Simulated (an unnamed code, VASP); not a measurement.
**One calculation of Al, two programs**

```
Al
1.0
     2.02398   -2.02398    0.00000
     2.02398    0.00000   -2.02398
     8.24026    8.24026    8.24026
Al
6
Direct
  0.66667 0.66667 0.08186
  0.00000 0.00000 0.90059
  0.33333 0.33333 0.24560
  0.66667 0.66667 0.57310
  0.00000 0.00000 0.40935
  0.33333 0.33333 0.73685
```

Alike in both runs: task single point; functional PBEsol; k mesh 19 × 19 × 4; occupations gaussian, width 0.15 eV; no spin polarisation.

```csv
,VASP,unnamed code
version,VASP 6.6.1,unnamed code
potentials or method,"VASP PAW PBE potentials, release 64 (Al)","scalar-relativistic, plane waves, PAW"
plane-wave cutoff (eV),520,420
valence electrons in the cell,18,18
```

```tsv
	VASP	unnamed code	unnamed code less VASP
gap on the k mesh at the Fermi level (eV)	none	none	-
pressure (GPa)	-2.8	-2.8	-0.05
traceless stress, the component that is largest in VASP (GPa)	-0.20	-0.20	+0.002
rms of the force components (eV/Å)	0.133	0.132	-0.0009
```

VASP's potentials were made for PBE, not for PBEsol. Atom by atom the forces differ by 0.001 eV/Å (rms over components). A gap of «none» marks a metal or a gap that the smearing closes.

Time and hardware:

|  | VASP | unnamed code |
| --- | --- | --- |
| wall time | not given | 3.5 s |
| run on | 1 core | 2 threads |
| processor | AMD EPYC 9R45 (Zen 5) | Intel Xeon 6975P-C (Granite Rapids) |
| launch command | `mpirun -np 1 vasp_std > vasp.out` | `dft run input.yaml --threads 2 --pin off --max-ram 5120MiB --backend cpu --events-out ev --progress --plain --runs-dir out` |

Each run was timed once on a shared host, so it is rough. A run may also have computed things that aren't shown. The unnamed code was a development build. These times show the scale of the cost.
